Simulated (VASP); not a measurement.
# FeO (Fm-3m) in VASP: notebook

Aim: see how the results for FeO move with the level of theory and the settings. Levels: PBE+D3(BJ), PBE, HSE06, r2SCANh. Tasks: relaxation of cell and atoms, single point.

Everything below comes from runs of VASP 6.6.1. Logs are shortened: lines on timing, memory, paths and dates and some standing lists are left out, and cuts for length are marked.

### Step 1. The cell of the first run

The structure is cubic, space group Fm-3m (No. 225). Conventional cell: a = 4.311 Å, b = 4.311 Å, c = 4.311 Å, α = 90.00°, β = 90.00°, γ = 90.00°. Fe (site symmetry m-3m) has 6 O at 2.16 Å within 2.9 Å. O (site symmetry m-3m) has 6 Fe at 2.16 Å within 2.9 Å.

### Step 2. Relaxation of cell and atoms, PBE+D3(BJ), collinear spin, ferromagnetic start

Input file INCAR:

```
SYSTEM = FeO
PREC = Accurate
ENCUT = 600
EDIFF = 1E-6
ISMEAR = -1
SIGMA = 0.05
LREAL = .FALSE.
LASPH = .TRUE.
NELM = 150
ALGO = Normal
ISIF = 3
LWAVE = .FALSE.
LCHARG = .FALSE.
ISPIN = 2
MAGMOM = 3 0
LORBIT = 11
LMAXMIX = 4
GGA = PE
IVDW = 12
IBRION = 2
NSW = 60
EDIFFG = -0.01
```

Input file KPOINTS:

```
Automatic mesh
0
G
  11 11 11
  0 0 0
```

Input file POSCAR:

```
FeO
1.0
    0.0000000000      2.1554000000      2.1554000000
    2.1554000000      0.0000000000      2.1554000000
    2.1554000000      2.1554000000      0.0000000000
Fe O
1 1
Direct
    0.0000000000      0.0000000000      0.0000000000
    0.5000000000      0.5000000000      0.5000000000
```

Potentials or basis: VASP PAW PBE potentials, release 64 (Fe, O).

Started as:

```sh
$ cat potpaw_PBE.64/Fe/POTCAR potpaw_PBE.64/O/POTCAR > POTCAR
$ mpirun -np 1 vasp_std > vasp.out
```

OUTCAR:

```text
SYSTEM = FeO
   PREC = Accurate
   ENCUT = 600
   EDIFF = 1E-6
   ISMEAR = -1
   LREAL = .FALSE.
   LASPH = .TRUE.
   NELM = 150
   ISIF = 3
   ISPIN = 2
   LORBIT = 11
   GGA = PE
   IVDW = 12
   IBRION = 2
   NSW = 60
   EDIFFG = -0.01
 IVDW          = 12

 ion  position               nearest neighbor table
   1  0.000  0.000  0.000-   2 2.16   2 2.16   2 2.16   2 2.16   2 2.16   2 2.16
   2  0.500  0.500  0.500-   1 2.16   1 2.16   1 2.16   1 2.16   1 2.16   1 2.16

  LATTYP: Found a face centered cubic cell.
 ALAT       =     4.3108000000

  Lattice vectors:

 A1 = (   0.0000000000,   2.1554000000,   2.1554000000)
 A2 = (   2.1554000000,   0.0000000000,   2.1554000000)
 A3 = (   2.1554000000,   2.1554000000,   0.0000000000)

Analysis of symmetry for initial positions (statically):
=====================================================================
 Subroutine PRICEL returns:
 Original cell was already a primitive cell.

 Routine SETGRP: Setting up the symmetry group for a
 face centered cubic supercell.

 Subroutine GETGRP returns: Found 48 space group operations
 (whereof 48 operations were pure point group operations)
 out of a pool of 48 trial point group operations.

The static configuration has the point symmetry O_h .

Analysis of symmetry for dynamics (positions and initial velocities):
=====================================================================
 Subroutine PRICEL returns:
 Original cell was already a primitive cell.

 Routine SETGRP: Setting up the symmetry group for a
 face centered cubic supercell.

 Subroutine GETGRP returns: Found 48 space group operations
 (whereof 48 operations were pure point group operations)
 out of a pool of 48 trial point group operations.

The dynamic configuration has the point symmetry O_h .

Analysis of structural, dynamic, and magnetic symmetry:
=====================================================================
 Subroutine PRICEL returns:
 Original cell was already a primitive cell.

 Routine SETGRP: Setting up the symmetry group for a
 face centered cubic supercell.

 Subroutine GETGRP returns: Found 48 space group operations
 (whereof 48 operations were pure point group operations)
 out of a pool of 48 trial point group operations.

The overall configuration has the point symmetry O_h .

 Subroutine INISYM returns: Found 48 space group operations
 (whereof 48 operations are pure point group operations),
 and found     1 'primitive' translations

----------------------------------------------------------------------------------------

                                     Primitive cell

  volume of cell :      20.0269

  direct lattice vectors                    reciprocal lattice vectors
     0.000000000  2.155400000  2.155400000    -0.231975503  0.231975503  0.231975503
     2.155400000  0.000000000  2.155400000     0.231975503 -0.231975503  0.231975503
     2.155400000  2.155400000  0.000000000     0.231975503  0.231975503 -0.231975503

  length of vectors
     3.048195912  3.048195912  3.048195912     0.401793358  0.401793358  0.401793358

  position of ions in fractional coordinates (direct lattice)
     0.000000000  0.000000000  0.000000000
     0.500000000  0.500000000  0.500000000

  ion indices of the primitive-cell ions
   primitive index   ion index
                 1           1
                 2           2

----------------------------------------------------------------------------------------

 KPOINTS: Automatic mesh

Automatic generation of k-mesh.
 Grid dimensions read from file:
 generate k-points for:   11   11   11

 Generating k-lattice:

  Cartesian coordinates                     Fractional coordinates (reciprocal lattice)
    -0.021088682  0.021088682  0.021088682     0.090909091  0.000000000  0.000000000
     0.021088682 -0.021088682  0.021088682     0.000000000  0.090909091  0.000000000
     0.021088682  0.021088682 -0.021088682     0.000000000  0.000000000  0.090909091

  Length of vectors
     0.036526669  0.036526669  0.036526669

  Shift w.r.t. Gamma in fractional coordinates (k-lattice)
     0.000000000  0.000000000  0.000000000

 Subroutine IBZKPT returns following result:
 ===========================================

 Found     56 irreducible k-points:

 Following reciprocal coordinates:
            Coordinates               Weight
  0.000000  0.000000  0.000000      1.000000
  0.090909  0.000000  0.000000      8.000000
  0.181818  0.000000  0.000000      8.000000
  0.272727  0.000000  0.000000      8.000000
  0.363636  0.000000  0.000000      8.000000
  0.454545  0.000000  0.000000      8.000000
[... 16 lines left out ...]
 -0.272727  0.181818  0.000000     24.000000
 -0.181818  0.181818  0.000000     12.000000
 [... further k-points ...]
   k-points           NKPTS =     56   k-points in BZ     NKDIM =     56   number of bands    NBANDS=     13
   number of dos      NEDOS =    301   number of ions     NIONS =      2
   total plane-waves  NPLWV =  13824
   dimension x,y,z NGX =    24 NGY =   24 NGZ =   24
   dimension x,y,z NGXF=    48 NGYF=   48 NGZF=   48
   ions per type =               1   1
   NGX,Y,Z   is equivalent  to a cutoff of  13.09, 13.09, 13.09 a.u.
   NGXF,Y,Z  is equivalent  to a cutoff of  26.18, 26.18, 26.18 a.u.
 SYSTEM =  FeO
   PREC   = accura    normal or accurate (medium, high low for compatibility)
   ISTART =      0    job   : 0-new  1-cont  2-samecut
   ICHARG =      2    charge: 1-file 2-atom 10-const
   ISPIN  =      2    spin polarized calculation?
   LNONCOLLINEAR =      F non collinear calculations
   LSORBIT =      F    spin-orbit coupling
   LASPH  =      T    aspherical Exc in radial PAW
   ENCUT  =  600.0 eV  44.10 Ry    6.64 a.u.   6.09  6.09  6.09*2*pi/ulx,y,z
   NELM   =    150;   NELMIN=  2; NELMDL= -5     # of ELM steps
   EDIFF  = 0.1E-05   stopping-criterion for ELM
   LREAL  =      F    real-space projection
   EDIFFG = -.1E-01   stopping-criterion for IOM
   NSW    =     60    number of steps for IOM
   IBRION =      2    ionic relax: 0-MD 1-quasi-New 2-CG
   NFREE  =      1    steps in history (QN), initial steepest desc. (CG)
   ISIF   =      3    stress and relaxation
   ISYM   =      2    0-nonsym 1-usesym 2-fastsym
   POTIM  = 0.5000    time-step for ionic-motion
   TEBEG  =    0.0;   TEEND  =   0.0 temperature during run
   PSTRESS=    0.0 pullay stress
   NELECT =      14.0000    total number of electrons
   NUPDOWN=      -1.0000    fix difference up-down
   EMIN   =  10.00;   EMAX   =-10.00  energy-range for DOS
   EFERMI =   0.00;   METHOD = LEGACY
   ISMEAR =    -1;   SIGMA  =   0.05  broadening in eV -4-tet -1-fermi 0-gaus
   EFERMI_NEDOS =   21; number of points for ismear=-14 and -15
   IALGO  =     38    algorithm
   IMIX   =      4    mixing-type and parameters
     AMIX     =   0.40;   BMIX     =  1.00
     AMIX_MAG =   1.60;   BMIX_MAG =  1.00
  volume/ion in A,a.u.               =      10.01        67.57
  Fermi-wavevector in a.u.,A,eV,Ry     =   1.452935  2.745650 28.722187  2.111021
  Thomas-Fermi vector in A             =   2.570260
   LORBIT       =     11    0 simple, 1 ext, 2 COOP (PROOUT), +10 PAW based schemes
   GGA     = PE    functional components
   LHFCALC =     F    Hartree Fock is set to
   AEXX    =    0.0000 exact exchange contribution
   IVDW    =    12    specifies the selected vdW correction
   LEPSILON=     F    determine dielectric tensor
   LRPA    =     F    only Hartree local field effects (RPA)
 conjugate gradient relaxation of ions
 spin polarized calculation
  energy-cutoff  :      600.00
  volume of cell :       20.03
 maximum number of plane-waves:       678
   NGX = 13   NGY = 13   NGZ = 13

--------------------------------------- Ionic step        1  -------------------------------------------

 number of electron      13.9999999 magnetization       3.9996290

 Free energy of the ion-electron system (eV)
  ---------------------------------------------------
  ext. energy  EPLUGINS =         0.00000000
  ---------------------------------------------------
  free energy    TOTEN  =       -14.93780830 eV

  energy without entropy =      -14.92591268  energy(sigma->0) =      -14.93186049

------------------------ aborting loop because EDIFF is reached ----------------------------------------

 Edisp (eV)   -0.39808

 E8    (eV) :    -0.1528

  FORCE on cell =-STRESS in cart. coord.  units (eV):
  Direction    XX          YY          ZZ          XY          YZ          ZX
  --------------------------------------------------------------------------------------
  -------------------------------------------------------------------------------------
  Total      -0.45540    -0.45540    -0.45540     0.00000     0.00000    -0.00000
  in kB     -36.43236   -36.43236   -36.43236     0.00000     0.00000    -0.00000
  external pressure =      -36.43 kB  Pullay stress =        0.00 kB
[... 61 lines left out ...]
  energy  without entropy=      -15.3265878530  energy(sigma->0) =      -15.33225201

--------------------------------------- Ionic step        3  -------------------------------------------

 number of electron      13.9999997 magnetization       3.9998883

 Free energy of the ion-electron system (eV)
  ---------------------------------------------------
  ext. energy  EPLUGINS =         0.00000000
  ---------------------------------------------------
  free energy    TOTEN  =       -14.93423866 eV

  energy without entropy =      -14.92269167  energy(sigma->0) =      -14.92846517

 E-fermi :   6.4082     XC(G=0): -12.2693

 val. band max:        6.4036384422   @ k =  -0.2727   0.3636   0.0909
 cond. band min:       6.4092087527   @ k =  -0.3636   0.2727   0.0909
 fundamental gap:      0.0055703105
 Fermi energy:         6.4081723910

 spin component 1

 k-point     1 :       0.0000    0.0000    0.0000
  band No.  band energies     occupation
      1     -14.4701      1.00000
      2       2.5175      1.00000
      3       2.5175      1.00000
      4       2.5175      1.00000
      5       2.5448      1.00000
      6       2.5448      1.00000
      7       2.5448      1.00000
      8       2.7302      1.00000
      9       2.7302      1.00000
     10       6.6076      0.01819
     11      21.9458      0.00000
     12      23.6061      0.00000
     13      23.6061      0.00000
[... 353 lines left out ...]
 k-point    24 :      -0.1818    0.1818    0.0000
  band No.  band energies     occupation
      1     -13.7423      1.00000
      2      -0.9686      1.00000
      3       0.1277      1.00000
      4       0.6257      1.00000
      5       2.8818      1.00000
      6       3.1768      1.00000
      7       3.7586      1.00000
      8       3.8349      1.00000
      9       5.7268      1.00000
     10      10.2613      0.00000
     11      17.0697      0.00000
     12      18.3762      0.00000
     13      21.5676      0.00000

 [... further k-points ...]

 spin component 2

 k-point     1 :       0.0000    0.0000    0.0000
  band No.  band energies     occupation
      1     -13.9304      1.00000
      2       3.1120      1.00000
      3       3.1120      1.00000
      4       3.1120      1.00000
      5       5.6504      1.00000
      6       5.6507      1.00000
      7       5.6507      1.00000
      8       6.5960      0.02284
      9       6.5963      0.02269
     10       7.4135      0.00000
     11      21.8992      0.00000
     12      24.5084      0.00000
     13      24.5084      0.00000
[... 401 lines left out ...]
  FREE ENERGIE OF THE ION-ELECTRON SYSTEM (eV)
  ---------------------------------------------------
  free  energy   TOTEN  =       -15.3402478897 eV

  energy  without entropy=      -15.3287008940  energy(sigma->0) =      -15.33447439

 reached required accuracy - stopping structural energy minimisation

 total charge

# of ion       s       p       d       tot
------------------------------------------
    1        0.293   0.371   6.100   6.764
    2        1.553   3.450   0.000   5.003
--------------------------------------------------
tot          1.845   3.821   6.100  11.767

 magnetization (x)

# of ion       s       p       d       tot
------------------------------------------
    1        0.027   0.022   3.567   3.616
    2        0.031   0.275   0.000   0.305
--------------------------------------------------
tot          0.058   0.296   3.567   3.921
```

Wall time 1.8 min (1 thread of Intel Xeon 8259CL, shared host); peak memory 0.18 GiB.

Results:

- Free energy: -15.3402 eV
- Relaxed volume: 9.82 Å³/atom
- Relaxed cell: a = 3.029 Å, b = 3.029 Å, c = 3.029 Å, α = 60.00°, β = 60.00°, γ = 60.00°
- Space group after relaxing (to 0.1 Å): Fm-3m (No. 225)
- Energy gained by relaxing: 2.2 meV/atom
- Ionic steps: 3
- Pressure after relaxing: 0.0 GPa
- Band gap on the k mesh: zero (filled and empty bands overlap)
- Net moment: 4.00 μB per cell
- Site moments: Fe +3.62; O +0.30 μB
- Valence electrons inside the program's atomic spheres: Fe 6.76; O 5.00
- Dispersion energy per atom: -0.203 eV

Step by step:
```
step  energy change (eV)  largest force (eV/Å)  pressure (GPa)  volume (Å³)
   1              0.0000                0.0000           -3.64        20.03
   2             -0.0020                0.0000            2.78        19.37
   3             -0.0044                0.0000            0.00        19.65
```

Final structure:
```xyz
2
Lattice="0.0000 2.1417 2.1417 2.1417 0.0000 2.1417 2.1417 2.1417 0.0000" Properties=species:S:1:pos:R:3 pbc="T T T"
Fe    0.0000    0.0000    0.0000
O     2.1417    2.1417    2.1417
```

Levels at points of the mesh, in eV from the Fermi level:
Spin up:
```tsv
k point	band 6	band 7	band 8	band 9	band 10	band 11	band 12	band 13
(0.00, 0.00, 0.00)	-3.86	-3.86	-3.68	-3.68	0.20	15.54	17.20	17.20
```
Spin down:
| k point | band 3 | band 4 | band 5 | band 6 | band 7 | band 8 |
| --- | --- | --- | --- | --- | --- | --- |
| (0.00, 0.00, 0.00) | -3.30 | -3.30 | -0.76 | -0.76 | -0.76 | 0.19 |

Caveat: a cell with one magnetic atom can't hold antiferromagnetic order, which such compounds often take; semilocal functionals often make such compounds metallic where correlation or magnetic order opens a gap, which also shifts bond lengths.

### Step 3. Single point, PBE, collinear spin, ferromagnetic start

Input file INCAR:

```
SYSTEM = FeO
PREC = Accurate
ENCUT = 600
EDIFF = 1E-6
ISMEAR = 0
SIGMA = 0.024
LREAL = .False.
LASPH = .True.
NELM = 200
ALGO = Normal
ISIF = 2
LWAVE = .False.
LCHARG = .False.
ISPIN = 2
MAGMOM = 3 0
LORBIT = 11
LMAXMIX = 4
GGA = PE
NBANDS = 22
GGA_COMPAT = .False.
```

Input file KPOINTS:

```
regular mesh
0
Gamma
  11 11 11
  0 0 0
```

POSCAR is that of step 2.

Potentials or basis: VASP PAW PBE potentials, release 64 (Fe_sv, O).

Started as:

```sh
$ cat potpaw_PBE.64/Fe_sv/POTCAR potpaw_PBE.64/O/POTCAR > POTCAR
$ mpirun -np 1 vasp_std > vasp.out
```

It took 45 s on 1 thread of Intel Xeon Platinum 8259CL at 2.50GHz (Skylake/Cascade Lake), shared host; peak memory 0.17 GiB.

It converged, with:

```
Free energy                                           : -15.0331 eV
Pressure                                              : -2.6 GPa
Band gap on the k mesh                                : zero (filled and empty bands overlap)
Net moment                                            : 4.00 μB per cell
Site moments                                          : Fe +3.48; O +0.30 μB
Valence electrons inside the program's atomic spheres : Fe 13.61; O 4.99
```

Levels at points of the mesh, in eV from the Fermi level:
Spin up:
| k point | band 9 | band 10 | band 11 | band 12 | band 13 | band 14 | band 15 | band 16 | band 17 | band 18 |
| --- | --- | --- | --- | --- | --- | --- | --- | --- | --- | --- |
| (0.00, 0.00, 0.00) | -3.88 | -3.88 | -3.88 | -3.68 | -3.68 | 0.01 | 15.24 | 16.94 | 16.94 | 16.94 |
Spin down:
```
           k point  band 7  band 8  band 9  band 10  band 11  band 12
(0.00, 0.00, 0.00)   -3.33   -3.33   -0.74    -0.74    -0.74     0.21
```

Caveat: a cell with one magnetic atom can't hold antiferromagnetic order, which such compounds often take; semilocal functionals often make such compounds metallic where correlation or magnetic order opens a gap, which also shifts bond lengths. With open d or f shells a metallic result of PBE can be an artefact of self-interaction; +U or a hybrid may open a gap.

### Step 4. Single point, HSE06, collinear spin, ferromagnetic start

This run uses another cell than the first one, of 10.61 Å³/atom.

Input file POSCAR:

```
FeO
1.0
    0.0000000000      2.1976734774      2.1976734774
    2.1976734774      0.0000000000      2.1976734774
    2.1976734774      2.1976734774      0.0000000000
Fe O
1 1
Direct
    0.0000000000      0.0000000000      0.0000000000
    0.5000000000      0.5000000000      0.5000000000
```

Input file INCAR.step1:

```
SYSTEM = FeO
  PREC = Accurate
  ENCUT = 520
  EDIFF = 1E-5
  ISMEAR = -1
  SIGMA = 0.05
  LREAL = .FALSE.
  LASPH = .TRUE.
  NELM = 150
  ALGO = Normal
  ISIF = 2
  LWAVE = .TRUE.
  LCHARG = .FALSE.
  ISPIN = 2
  MAGMOM = 3 0
  LORBIT = 11
  LMAXMIX = 4
  GGA = PE
  NBANDS = 18
```

Input file INCAR.step2:

```
SYSTEM = FeO
  PREC = Accurate
  ENCUT = 520
  EDIFF = 1E-6
  ISMEAR = -1
  SIGMA = 0.05
  LREAL = .FALSE.
  LASPH = .TRUE.
  NELM = 150
  ALGO = Normal
  ISIF = 2
  LWAVE = .FALSE.
  LCHARG = .FALSE.
  ISPIN = 2
  MAGMOM = 3 0
  LORBIT = 11
  LMAXMIX = 4
  GGA = PE
  LHFCALC = .TRUE.
  HFSCREEN = 0.2079
  PRECFOCK = Normal
  ISTART = 1
  NBANDS = 18
```

Input file KPOINTS:

```
regular mesh
0
G
  6 6 6
  0 0 0
```

Potentials or basis: VASP PAW PBE potentials, release 64 (Fe, O).

Started as:

```sh
$ cat potpaw_PBE.64/Fe/POTCAR potpaw_PBE.64/O/POTCAR > POTCAR
$ cp INCAR.step1 INCAR
$ mpirun -np 1 vasp_std > vasp.out
$ cp INCAR.step2 INCAR
$ mpirun -np 1 vasp_std > vasp.out
```

Run time: 53 min. Hardware: 1 thread of Intel Xeon Platinum 8259CL at 2.50GHz (Skylake/Cascade Lake), shared host; peak memory 0.27 GiB.

The run converged. Its results:

```yaml
Free_energy: -20.9746 eV
Pressure: -16.0 GPa
Band_gap_on_the_k_mesh: zero (filled and empty bands overlap)
Net_moment: 4.01 μB per cell
Site_moments: Fe +3.74; O +0.24 μB
Valence_electrons_inside_the_program's_atomic_spheres: Fe 6.59; O 5.01
```

Levels at points of the mesh, in eV from the Fermi level:
Spin up:
```
           k point  band 5  band 6  band 7  band 8  band 9  band 10  band 11  band 12  band 13  band 14
(0.00, 0.00, 0.00)   -7.25   -7.25   -5.35   -5.35   -5.35    -0.45    15.35    16.58    16.58    16.58
(0.50, 0.00, 0.00)   -6.62   -6.62   -5.70   -2.98   -2.98     3.81     8.35    12.28    12.28    18.97
(0.50, 0.50, 0.00)   -6.56   -6.56   -6.53   -6.38   -6.38     4.91     8.74    10.13    14.58    14.58
```
Spin down:
```
           k point  band 2  band 3  band 4  band 5  band 6  band 7  band 8  band 9
(0.00, 0.00, 0.00)   -4.59   -4.59   -4.59   -1.01   -1.01   -1.01    0.29    1.29
(0.50, 0.00, 0.00)   -9.56   -6.33   -6.33    0.60    0.60    0.72    3.84    3.84
(0.50, 0.50, 0.00)   -8.46   -5.87   -5.87   -2.68    1.13    1.13    1.92    2.23
```

Caveat: the k points lie up to 0.41 Å⁻¹ apart, too coarse for converged energies and pressures of a metal; the PAW data sets were made with another functional, which shifts forces and pressure a little; a cell with one magnetic atom can't hold antiferromagnetic order, which such compounds often take.

(Continued in part 2 of 2.)

The gap in the log of VASP goes by the Fermi energy; the results here count the filled bands.